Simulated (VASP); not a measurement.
# InSbH2 in VASP: notebook

InSbH2 is run at these levels: PBE+D3(BJ); tasks: single point.

All numbers are computed with VASP 6.6.1; they aren't measurements. Logs are shortened: lines on timing, memory, paths and dates and some standing lists are left out, and cuts for length are marked.

## 1. The cell of the first run

The cell holds a slab with vacuum, 4 atoms: a = 4.645 Å, b = 4.645 Å, c = 18.775 Å, α = 90.00°, β = 90.00°, γ = 120.00°.

## 2. Single point, PBE+D3(BJ)

File INCAR:

```
PREC = Accurate
ENCUT = 400
EDIFF = 1E-6
ISMEAR = 0
SIGMA = 0.05
LREAL = F
LASPH = T
NELM = 120
ALGO = Normal
ISIF = 2
LWAVE = F
LCHARG = F
LDIPOL = T
IDIPOL = 3
DIPOL = 0.5 0.5 0.299
GGA = PE
IVDW = 12
NBANDS = 18
GGA_COMPAT = F
NELMDL = -8
```

File KPOINTS:

```
Automatic mesh
0
Gamma
  6 6 1
```

File POSCAR:

```
InSbH2
1.0
    4.6453219063      0.0000000000      0.0000000000
   -2.3226609532      4.0229667796      0.0000000000
    0.0000000000      0.0000000000     18.7745581424
In Sb H
1 1 2
Direct
    0.3333333333      0.6666666667      0.2543100139
    0.6666666667      0.3333333333      0.2130542817
    0.1142191883      0.5571098425      0.3635003333
   -0.1142191883      0.4428901575      0.3635003333
```

Potentials or basis: VASP PAW PBE potentials, release 64 (In_d, Sb, H).

Command:

```
$ cat potpaw_PBE.64/In_d/POTCAR potpaw_PBE.64/Sb/POTCAR potpaw_PBE.64/H/POTCAR > POTCAR
$ mpirun -np 1 vasp_std > vasp.out
```

OUTCAR:

```text
PREC = Accurate
   ENCUT = 400
   EDIFF = 1E-6
   ISMEAR = 0
   LREAL = F
   LASPH = T
   NELM = 120
   ISIF = 2
   GGA = PE
   IVDW = 12
   NELMDL = -8
 IVDW          = 12

 ion  position               nearest neighbor table
   1  0.333  0.667  0.254-   3 2.23   2 2.79   2 2.79   2 2.79
   2  0.667  0.333  0.213-   1 2.79   1 2.79   1 2.79
   3  0.114  0.557  0.364-   1 2.23
   4  0.886  0.443  0.364-

  LATTYP: Found a hexagonal cell.
 ALAT       =     4.6453219063
 C/A-ratio  =     4.0416054089

  Lattice vectors:

 A1 = (   4.6453219063,   0.0000000000,   0.0000000000)
 A2 = (  -2.3226609532,   4.0229667796,   0.0000000000)
 A3 = (   0.0000000000,   0.0000000000,  18.7745581424)

Analysis of symmetry for initial positions (statically):
=====================================================================
 Subroutine PRICEL returns:
 Original cell was already a primitive cell.

 Routine SETGRP: Setting up the symmetry group for a
 hexagonal supercell.

 Subroutine GETGRP returns: Found  2 space group operations
 (whereof  2 operations were pure point group operations)
 out of a pool of 24 trial point group operations.

The static configuration has the point symmetry C_1h.

Analysis of symmetry for dynamics (positions and initial velocities):
=====================================================================
 Subroutine PRICEL returns:
 Original cell was already a primitive cell.

 Routine SETGRP: Setting up the symmetry group for a
 hexagonal supercell.

 Subroutine GETGRP returns: Found  2 space group operations
 (whereof  2 operations were pure point group operations)
 out of a pool of 24 trial point group operations.

The dynamic configuration has the point symmetry C_1h.

 Subroutine INISYM returns: Found  2 space group operations
 (whereof  2 operations are pure point group operations),
 and found     1 'primitive' translations

----------------------------------------------------------------------------------------

                                     Primitive cell

  volume of cell :     350.8585

  direct lattice vectors                    reciprocal lattice vectors
     4.645321906  0.000000000  0.000000000     0.215270334  0.124286385  0.000000000
    -2.322660953  4.022966780  0.000000000     0.000000000  0.248572771  0.000000000
     0.000000000  0.000000000 18.774558142     0.000000000  0.000000000  0.053263570

  length of vectors
     4.645321906  4.645321906 18.774558142     0.248572771  0.248572771  0.053263570

  position of ions in fractional coordinates (direct lattice)
     0.333333333  0.666666667  0.254310014
     0.666666667  0.333333333  0.213054282
     0.114219188  0.557109842  0.363500333
     0.885780812  0.442890158  0.363500333

  ion indices of the primitive-cell ions
   primitive index   ion index
                 1           1
                 2           2
                 3           3
                 4           4

----------------------------------------------------------------------------------------

 KPOINTS: Automatic mesh

Automatic generation of k-mesh.
 Grid dimensions read from file:
 generate k-points for:    6    6    1

 Generating k-lattice:

  Cartesian coordinates                     Fractional coordinates (reciprocal lattice)
     0.035878389  0.020714398  0.000000000     0.166666667  0.000000000  0.000000000
     0.000000000  0.041428795  0.000000000     0.000000000  0.166666667  0.000000000
     0.000000000  0.000000000  0.053263570     0.000000000  0.000000000  1.000000000

  Length of vectors
     0.041428795  0.041428795  0.053263570

  Shift w.r.t. Gamma in fractional coordinates (k-lattice)
     0.000000000  0.000000000  0.000000000

 Subroutine IBZKPT returns following result:
 ===========================================

 Found     13 irreducible k-points:

 Following reciprocal coordinates:
            Coordinates               Weight
  0.000000  0.000000  0.000000      1.000000
  0.166667  0.000000  0.000000      2.000000
  0.000000  0.166667  0.000000      4.000000
  0.333333 -0.000000  0.000000      2.000000
  0.000000  0.333333  0.000000      4.000000
  0.500000  0.000000  0.000000      1.000000
  0.000000  0.500000  0.000000      2.000000
  0.166667  0.166667  0.000000      4.000000
 -0.166667  0.333333  0.000000      2.000000
  0.333333  0.166667  0.000000      4.000000
 -0.166667  0.500000  0.000000      4.000000
  0.500000  0.333333  0.000000      4.000000
  0.333333  0.333333  0.000000      2.000000
   k-points           NKPTS =     13   k-points in BZ     NKDIM =     13   number of bands    NBANDS=     18
   number of dos      NEDOS =    301   number of ions     NIONS =      4
   total plane-waves  NPLWV = 113400
   dimension x,y,z NGX =    30 NGY =   30 NGZ =  126
   dimension x,y,z NGXF=    60 NGYF=   60 NGZF=  252
   ions per type =               1   1   2
   NGX,Y,Z   is equivalent  to a cutoff of  10.74, 10.74, 11.16 a.u.
   NGXF,Y,Z  is equivalent  to a cutoff of  21.47, 21.47, 22.31 a.u.
 SYSTEM =  unknown system
   PREC   = accura    normal or accurate (medium, high low for compatibility)
   ISTART =      0    job   : 0-new  1-cont  2-samecut
   ICHARG =      2    charge: 1-file 2-atom 10-const
   ISPIN  =      1    spin polarized calculation?
   LNONCOLLINEAR =      F non collinear calculations
   LSORBIT =      F    spin-orbit coupling
   LASPH  =      T    aspherical Exc in radial PAW
   ENCUT  =  400.0 eV  29.40 Ry    5.42 a.u.   7.58  7.58 30.62*2*pi/ulx,y,z
   NELM   =    120;   NELMIN=  2; NELMDL= -8     # of ELM steps
   EDIFF  = 0.1E-05   stopping-criterion for ELM
   LREAL  =      F    real-space projection
   EDIFFG = 0.1E-04   stopping-criterion for IOM
   NSW    =      0    number of steps for IOM
   IBRION =     -1    ionic relax: 0-MD 1-quasi-New 2-CG
   NFREE  =      0    steps in history (QN), initial steepest desc. (CG)
   ISIF   =      2    stress and relaxation
   ISYM   =      2    0-nonsym 1-usesym 2-fastsym
   POTIM  = 0.5000    time-step for ionic-motion
   TEBEG  =    0.0;   TEEND  =   0.0 temperature during run
   PSTRESS=    0.0 pullay stress
   NELECT =      20.0000    total number of electrons
   NUPDOWN=      -1.0000    fix difference up-down
   EMIN   =  10.00;   EMAX   =-10.00  energy-range for DOS
   EFERMI =   0.00;   METHOD = LEGACY
   ISMEAR =     0;   SIGMA  =   0.05  broadening in eV -4-tet -1-fermi 0-gaus
   EFERMI_NEDOS =   21; number of points for ismear=-14 and -15
   IALGO  =     38    algorithm
   IMIX   =      4    mixing-type and parameters
     AMIX     =   0.40;   BMIX     =  1.00
     AMIX_MAG =   1.60;   BMIX_MAG =  1.00
  volume/ion in A,a.u.               =      87.71       591.93
  Fermi-wavevector in a.u.,A,eV,Ry     =   0.630049  1.190620  5.400988  0.396961
  Thomas-Fermi vector in A             =   1.692548
   LORBIT       =      0    0 simple, 1 ext, 2 COOP (PROOUT), +10 PAW based schemes
   GGA     = PE    functional components
   LHFCALC =     F    Hartree Fock is set to
   AEXX    =    0.0000 exact exchange contribution
   IVDW    =    12    specifies the selected vdW correction
   LEPSILON=     F    determine dielectric tensor
   LRPA    =     F    only Hartree local field effects (RPA)
 non-spin polarized calculation
 Gauss-broadening in eV      SIGMA  =   0.05
  energy-cutoff  :      400.00
  volume of cell :      350.86
 maximum number of plane-waves:      6407
   NGX = 15   NGY = 15   NGZ = 61

 dipolmoment           0.000000      0.000000      0.000022 electrons x Angstroem

 number of electron      20.0000006 magnetization

 dipolmoment           0.000000      0.000000     -0.116171 electrons x Angstroem

 Free energy of the ion-electron system (eV)
  ---------------------------------------------------
  ext. energy  EPLUGINS =         0.00000000
  ---------------------------------------------------
  free energy    TOTEN  =       -12.17744583 eV

  energy without entropy =      -12.17744583  energy(sigma->0) =      -12.17744583

 E-fermi :  -2.4431     XC(G=0):  -2.6446

 val. band max:       -2.6867892353   @ k =   0.0000   0.0000   0.0000
 cond. band min:      -2.1437675514   @ k =   0.0000   0.0000   0.0000
 fundamental gap:      0.5430216839
 Fermi energy:        -2.4430968548

 k-point     1 :       0.0000    0.0000    0.0000
  band No.  band energies     occupation
      1     -17.0315      2.00000
      2     -16.9567      2.00000
      3     -16.9391      2.00000
      4     -16.8785      2.00000
      5     -16.8470      2.00000
      6     -12.1549      2.00000
[... 10 lines left out ...]
     17       2.1814      0.00000
     18       3.2156      0.00000

 k-point     2 :       0.1667    0.0000    0.0000
  band No.  band energies     occupation
      1     -17.0255      2.00000
      2     -16.9550      2.00000
      3     -16.9456      2.00000
      4     -16.8825      2.00000
      5     -16.8420      2.00000
      6     -11.9456      2.00000
[... 10 lines left out ...]
     17       2.6166      0.00000
     18       3.2941      0.00000

 k-point     3 :       0.0000    0.1667    0.0000
  band No.  band energies     occupation
      1     -17.0270      2.00000
      2     -16.9618      2.00000
      3     -16.9397      2.00000
      4     -16.8749      2.00000
      5     -16.8471      2.00000
      6     -11.9540      2.00000
[... 10 lines left out ...]
     17       2.5270      0.00000
     18       3.2624      0.00000

 k-point     4 :       0.3333   -0.0000    0.0000
  band No.  band energies     occupation
      1     -17.0127      2.00000
      2     -16.9605      2.00000
      3     -16.9523      2.00000
      4     -16.8896      2.00000
      5     -16.8311      2.00000
      6     -11.3871      2.00000
[... 10 lines left out ...]
     17       3.2866      0.00000
     18       3.7843      0.00000

 k-point     5 :       0.0000    0.3333    0.0000
  band No.  band energies     occupation
      1     -17.0191      2.00000
      2     -16.9721      2.00000
      3     -16.9401      2.00000
      4     -16.8722      2.00000
      5     -16.8419      2.00000
      6     -11.4338      2.00000
[... 10 lines left out ...]
     17       3.2620      0.00000
     18       3.8307      0.00000

 k-point     6 :       0.5000    0.0000    0.0000
  band No.  band energies     occupation
      1     -17.0046      2.00000
      2     -16.9700      2.00000
      3     -16.9512      2.00000
      4     -16.8928      2.00000
      5     -16.8253      2.00000
      6     -10.9395      2.00000
[... 10 lines left out ...]
     17       4.0315      0.00000
     18       4.1807      0.00000

 k-point     7 :       0.0000    0.5000    0.0000
  band No.  band energies     occupation
      1     -17.0160      2.00000
      2     -16.9769      2.00000
      3     -16.9401      2.00000
      4     -16.8730      2.00000
      5     -16.8370      2.00000
      6     -11.0523      2.00000
[... 10 lines left out ...]
     17       4.0339      0.00000
     18       4.0557      0.00000

 k-point     8 :       0.1667    0.1667    0.0000
  band No.  band energies     occupation
      1     -17.0177      2.00000
      2     -16.9640      2.00000
      3     -16.9456      2.00000
      4     -16.8822      2.00000
      5     -16.8377      2.00000
      6     -11.5683      2.00000
[... 10 lines left out ...]
     17       3.0192      0.00000
     18       3.4826      0.00000

 k-point     9 :      -0.1667    0.3333    0.0000
  band No.  band energies     occupation
      1     -17.0210      2.00000
      2     -16.9718      2.00000
      3     -16.9385      2.00000
      4     -16.8672      2.00000
      5     -16.8482      2.00000
      6     -11.5935      2.00000
[... 10 lines left out ...]
     17       3.1264      0.00000
     18       3.5901      0.00000

 k-point    10 :       0.3333    0.1667    0.0000
  band No.  band energies     occupation
      1     -17.0053      2.00000
      2     -16.9732      2.00000
      3     -16.9482      2.00000
      4     -16.8880      2.00000
      5     -16.8293      2.00000
      6     -10.9922      2.00000
[... 10 lines left out ...]
     17       3.7501      0.00000
     18       4.1994      0.00000

 k-point    11 :      -0.1667    0.5000    0.0000
  band No.  band energies     occupation
      1     -17.0131      2.00000
      2     -16.9790      2.00000
      3     -16.9399      2.00000
      4     -16.8717      2.00000
      5     -16.8394      2.00000
      6     -11.0712      2.00000
[... 10 lines left out ...]
     17       3.7290      0.00000
     18       4.0191      0.00000

 k-point    12 :       0.5000    0.3333    0.0000
  band No.  band energies     occupation
      1     -17.0112      2.00000
      2     -16.9765      2.00000
      3     -16.9425      2.00000
      4     -16.8778      2.00000
      5     -16.8353      2.00000
      6     -11.0460      2.00000
[... 10 lines left out ...]
     17       3.7369      0.00000
     18       4.2050      0.00000

 k-point    13 :       0.3333    0.3333    0.0000
  band No.  band energies     occupation
      1     -17.0033      2.00000
      2     -16.9825      2.00000
      3     -16.9433      2.00000
      4     -16.8797      2.00000
      5     -16.8337      2.00000
      6     -10.7921      2.00000
[... 10 lines left out ...]
     17       4.0529      0.00000
     18       4.3102      0.00000

------------------------ aborting loop because EDIFF is reached ----------------------------------------

 vacuum level on the upper side and lower side of the slab       (xc-potential included)        -0.653         0.421

 Edisp (eV)   -0.39160

 E8    (eV) :    -0.1801

  FORCE on cell =-STRESS in cart. coord.  units (eV):
  Direction    XX          YY          ZZ          XY          YZ          ZX
  --------------------------------------------------------------------------------------
  -------------------------------------------------------------------------------------
  Total      -1.74845    -0.76970     2.16018    -0.84762     0.25437     0.44058
  in kB      -7.98419    -3.51479     9.86436    -3.87061     1.16157     2.01190
  external pressure =       -0.54 kB  Pullay stress =        0.00 kB

 VOLUME and BASIS-vectors are now :
 -----------------------------------------------------------------------------
  energy-cutoff  :      400.00
  volume of cell :      350.86
      direct lattice vectors                 reciprocal lattice vectors
     4.645321906  0.000000000  0.000000000     0.215270334  0.124286385  0.000000000
    -2.322660953  4.022966780  0.000000000     0.000000000  0.248572771  0.000000000
     0.000000000  0.000000000 18.774558142     0.000000000  0.000000000  0.053263570

 POSITION                                       TOTAL-FORCE (eV/Angst)
 -----------------------------------------------------------------------------------
     -0.00000      2.68198      4.77456         0.299158      0.172719     -0.489417
      2.32266      1.34099      4.00000        -0.373430     -0.215600     -0.453357
     -0.76339      2.24123      6.82456        -2.442251     -1.410034      0.778792
      3.08605      1.78173      6.82456         2.516523      1.452915      0.163982
 -----------------------------------------------------------------------------------
    total drift:                               -0.000237     -0.000150     -0.000431

  FREE ENERGIE OF THE ION-ELECTRON SYSTEM (eV)
  ---------------------------------------------------
  free  energy   TOTEN  =       -12.5690459935 eV

  energy  without entropy=      -12.5690459935  energy(sigma->0) =      -12.56904599

 vacuum level on the upper side and lower side of the slab         1.350         2.460
```

Wall time 94 s (1 thread of Intel Xeon 8481C, shared host); peak memory 0.35 GiB.

What came out:

```yaml
Free_energy: -12.5690 eV
Largest_force: 2.926 eV/Å
Band_gap_on_the_k_mesh: 0.54 eV
Dispersion_energy_per_atom: -0.098 eV
```

Forces in eV/Å, atoms in the order of the input:
```
In   0.299  0.173 -0.489
Sb  -0.373 -0.216 -0.453
H   -2.442 -1.410  0.779
H    2.517  1.453  0.164
```

Caveat: spin-orbit coupling is left out, which moves the levels of the heavy elements.

## 3. Single point, PBE+D3(BJ)

File INCAR:

```
PREC = Accurate
ENCUT = 400
EDIFF = 1E-6
ISMEAR = 0
SIGMA = 0.05
LREAL = False
LASPH = True
NELM = 120
ALGO = Normal
ISIF = 2
LWAVE = False
LCHARG = True
LDIPOL = True
IDIPOL = 3
DIPOL = 0.5 0.5 0.290
GGA = PE
IVDW = 12
LELF = True
LVHAR = True
LVACPOTAV = True
NBANDS = 18
GGA_COMPAT = False
NELMDL = -8
```

File KPOINTS:

```
regular mesh
0
Gamma
  6 6 1
```

POSCAR, as its differences from that of step 2:

```diff
@@ -10,3 +10,3 @@
     0.6666666667      0.3333333333      0.2130542817
-    0.1142191883      0.5571098425      0.3635003333
-   -0.1142191883      0.4428901575      0.3635003333
+    0.1467822213      0.5733914298      0.3464559908
+   -0.1467822213      0.4266085702      0.3464559908
```

Potentials or basis: VASP PAW PBE potentials, release 64 (In_d, Sb, H).

Command:

```
$ cat potpaw_PBE.64/In_d/POTCAR potpaw_PBE.64/Sb/POTCAR potpaw_PBE.64/H/POTCAR > POTCAR
$ mpirun -np 1 vasp_std > vasp.out
```

Wall time 2.4 min (1 thread of Intel Xeon (Emerald Rapids), shared host); peak memory 0.35 GiB.

It converged, with:

- Free energy: -11.4715 eV
- Largest force: 2.613 eV/Å
- Band gap on the k mesh: 0.16 eV (least direct gap 0.22 eV)
- Dispersion energy per atom: -0.100 eV

Forces on the atoms (eV/Å):
```
In   0.537  0.310 -0.318
Sb  -0.707 -0.408 -0.328
H   -2.003 -1.157  1.214
H    2.174  1.255 -0.568
```

Levels at points of the mesh, in eV from the valence-band top:
```
           k point  band 6  band 7  band 8  band 9  band 10  band 11  band 12  band 13  band 14  band 15
(0.00, 0.00, 0.00)   -9.68   -5.80   -1.13   -0.16    -0.06     0.16     2.77     3.67     3.82     4.36
(0.50, 0.00, 0.00)   -8.43   -6.59   -3.70   -1.35    -1.32     1.64     1.96     4.55     5.84     6.11
(0.00, 0.50, 0.00)   -8.59   -6.16   -4.28   -1.29    -0.20     0.64     2.23     4.35     5.44     5.73
```

Caveat: spin-orbit coupling is left out, which moves the levels of the heavy elements.

## 4. Single point, PBE+D3(BJ)

File INCAR:

```
PREC = Accurate ; ENCUT = 400
EDIFF = 1E-6 ; ISMEAR = 0
SIGMA = 0.05 ; LREAL = False
LASPH = True ; NELM = 120
ALGO = Normal ; ISIF = 2
LWAVE = False ; LCHARG = True
LDIPOL = True ; IDIPOL = 3
DIPOL = 0.5 0.5 0.340 ; GGA = PE
IVDW = 12 ; LELF = True
LVHAR = True ; LVACPOTAV = True
NBANDS = 18 ; GGA_COMPAT = False
NELMDL = -8
```

File KPOINTS:

```
Automatic mesh
0
Gamma
  6 6 1
```

POSCAR, as its differences from that of step 3:

```diff
@@ -10,3 +10,3 @@
     0.6666666667      0.3333333333      0.2130542817
-    0.1467822213      0.5733914298      0.3464559908
-   -0.1467822213      0.4266085702      0.3464559908
+    0.0932147891      0.5466075972      0.4460588675
+   -0.0932147891      0.4533924028      0.4460588675
```

Command:

```
$ cat potpaw_PBE.64/In_d/POTCAR potpaw_PBE.64/Sb/POTCAR potpaw_PBE.64/H/POTCAR > POTCAR
$ mpirun -np 1 vasp_std > vasp.out
```

It took 93 s on 1 thread of Intel Xeon (Emerald Rapids), shared host; peak memory 0.35 GiB.

The run converged. Its results:

```yaml
Free_energy: -13.2635 eV
Largest_force: 0.050 eV/Å
Band_gap_on_the_k_mesh: 0.74 eV
Dispersion_energy_per_atom: -0.080 eV
```

Forces on the atoms (eV/Å):
```
In   0.001  0.001  0.017
Sb  -0.008 -0.005 -0.014
H    0.041  0.024  0.015
H   -0.034 -0.019 -0.018
```

Levels at points of the mesh, in eV from the valence-band top:
| k point | band 8 | band 9 | band 10 | band 11 | band 12 | band 13 |
| --- | --- | --- | --- | --- | --- | --- |
| (0.00, 0.00, 0.00) | -2.29 | 0.00 | 0.00 | 0.74 | 3.04 | 4.09 |
| (0.50, 0.00, 0.00) | -4.98 | -1.16 | -0.54 | 1.27 | 2.32 | 3.80 |
| (0.00, 0.50, 0.00) | -4.98 | -1.16 | -0.52 | 1.26 | 2.31 | 4.41 |

Caveat: spin-orbit coupling is left out, which moves the levels of the heavy elements.

(Part 1 of 2 ends here.)
